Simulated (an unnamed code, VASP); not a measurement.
# ZrN: VASP beside the unnamed code

INCAR

```
SYSTEM = ZrN
  PREC = Accurate
  ENCUT = 520
  EDIFF = 1E-6
  ISMEAR = -1
  SIGMA = 0.05
  LREAL = .FALSE.
  LASPH = .TRUE.
  NELM = 120
  ALGO = Normal
  ISIF = 2
  LWAVE = .FALSE.
  LCHARG = .FALSE.
  GGA = PE
  NBANDS = 44
  GGA_COMPAT = .FALSE.
  NELMDL = -8
```

The input KPOINTS:

```
Automatic mesh
0
G
  10 10 1
  0 0 0
```

POSCAR

```
ZrN
1.0
    3.2489502564      0.0000000000      0.0000000000
    0.0000000000      3.2489502564      0.0000000000
    0.0000000000      0.0000000000     22.8921000000
Zr N
4 4
Direct
    0.0000000000      0.0000000000      0.3544931657
    0.5000000000      0.5000000000      0.4514348487
    0.0000000000      0.0000000000      0.5485651513
    0.5000000000      0.5000000000      0.6455068346
    0.5000000000      0.5000000000      0.3479469537
    0.0000000000      0.0000000000      0.4477933775
    0.5000000000      0.5000000000      0.5522066232
    0.0000000000      0.0000000000      0.6520530441
```

Input for the unnamed code:

```yaml
crystal:
  lattice:
    - [3.2489502564, 0.0, 0.0]
    - [0.0, 3.2489502564, 0.0]
    - [0.0, 0.0, 22.8921]
  atoms:
    - { symbol: Zr, position: [0.0, 0.0, 0.3544931657] }
    - { symbol: "N", position: [0.5, 0.5, 0.3479469537] }
    - { symbol: Zr, position: [0.5, 0.5, 0.4514348487] }
    - { symbol: "N", position: [0.0, 0.0, 0.4477933775] }
    - { symbol: Zr, position: [0.0, 0.0, 0.5485651513] }
    - { symbol: "N", position: [0.5, 0.5, 0.5522066232] }
    - { symbol: Zr, position: [0.5, 0.5, 0.6455068346] }
    - { symbol: "N", position: [0.0, 0.0, 0.6520530441] }
kpoints:
  mp_grid: { grid: [10, 10, 1] }
scf:
  occupations: { method: fermi_dirac, width: 0.05 }
hamiltonian:
  xc: pbe
  pseudopotentials: { kind: paw }
output:
  forces: true
  stress: true
  eigenvalues: true
  core_levels:
    shells: { Zr: ["3d"] }
    counted_from: fermi_level
    add_spin: false
```

Alike in both runs: task single point; functional PBE; k mesh 10 × 10 × 1; occupations fermi-dirac, width 0.05 eV; no spin polarisation.

```csv
,VASP,unnamed code
version,VASP 6.6.1,unnamed code
potentials or method,"VASP PAW PBE potentials, release 64 (Zr_sv, N)","PAW with the unnamed code's default frozen-core files, scalar-relativistic"
plane-wave cutoff (eV),520,420
valence electrons in the cell,68,68
```

The unnamed code gave:

- rms of the force components (eV/Å): 0.002

Question: What did VASP give for the same quantities?

Answer: rms of the force components (eV/Å): 0.006.

The functional is the same, so the differences come from potentials, cutoffs and numerics.

Time and hardware:

- unnamed code: 22 s of wall time on 3 threads of an Intel Xeon 6975P-C (Granite Rapids), started by `dft run input.yaml --threads 3 --pin off --max-ram 8192MiB --backend cpu --events-out ev --progress --plain --runs-dir out`.

Each run was timed once on a host shared with other jobs, which can slow it. A run may also have computed things that aren't shown. The unnamed code was a development build.
